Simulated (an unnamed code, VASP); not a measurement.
Two plane-wave programs on Ba

Contents of INCAR:

```
PREC = Accurate
ENCUT = 600
EDIFF = 1E-6
ISMEAR = -1
SIGMA = 0.1
LREAL = False
LASPH = True
NELM = 80
ALGO = Normal
ISIF = 3
LWAVE = False
LCHARG = False
GGA = PE
IBRION = 2
NSW = 80
EDIFFG = -0.01
```

The input KPOINTS:

```
regular mesh
0
Gamma
  6 6 6
```

POSCAR

```
Ba
1.0
    0.0000000000      4.3860266073      4.3860266073
    4.3860266073      0.0000000000      4.3860266073
    4.3860266073      4.3860266073      0.0000000000
Ba
2
Direct
    0.1250000000      0.1250000000      0.1250000000
    0.8750000000      0.8750000000      0.8750000000
```

Input for the unnamed code:

```yaml
crystal:
  lattice:
    - [0.0, 4.3860266073, 4.3860266073]
    - [4.3860266073, 0.0, 4.3860266073]
    - [4.3860266073, 4.3860266073, 0.0]
  atoms:
    - { symbol: Ba, position: [0.125, 0.125, 0.125] }
    - { symbol: Ba, position: [0.875, 0.875, 0.875] }
hamiltonian:
  xc: pbe
  pseudopotentials:
    kind: paw
    paw:
      Ba: "pseudopotentials/Ba.paw"
basis:
  ecutwfc: 420
  fft_grid_basis: typed
kpoints:
  mp_grid: { grid: [6, 6, 6], shift: [0, 0, 0] }
magnetization:
  spin_polarized: false
scf:
  occupations: { method: fermi_dirac, width: 0.1 }
relax:
  max_steps: 60
  f_tol: 0.01
  cell: {}
```

Alike in both runs: task relaxation of cell and atoms; functional PBE; k mesh 6 × 6 × 6; occupations fermi-dirac, width 0.1 eV; no spin polarisation.

|  | VASP | unnamed code |
| --- | --- | --- |
| version | VASP 6.6.1 | unnamed code |
| potentials or method | VASP PAW PBE potentials, release 64 (Ba_sv), cutoff 600 eV | plane waves (420 eV) with PAW, scalar-relativistic |
| valence electrons in the cell | 20 | 20 |

The unnamed code gave:

* relaxed volume (Å³/atom): 57.39
* relaxed length of the cell vector where the two differ most in proportion (Å): 5.455

Question: Estimate VASP's values.

Answer: Relaxed volume (Å³/atom): 60.83; relaxed length of the cell vector where the two differ most in proportion (Å): 5.562.

Spin-orbit coupling is off throughout. Noted on VASP's run: the volume moved by over 15 %.

Time and hardware:

- unnamed code: 30 s of wall time on 1 thread of an Intel Xeon Platinum 8259CL (Skylake/Cascade Lake), started by `dft run input.yaml --threads 1 --pin off --max-ram 3584MiB --backend cpu --events-out ev --progress --plain --runs-dir out`.

Each run was timed once on a host shared with other jobs, which can slow it. The unnamed code's time covers its whole relaxation, of 8 steps. The unnamed code was a development build.
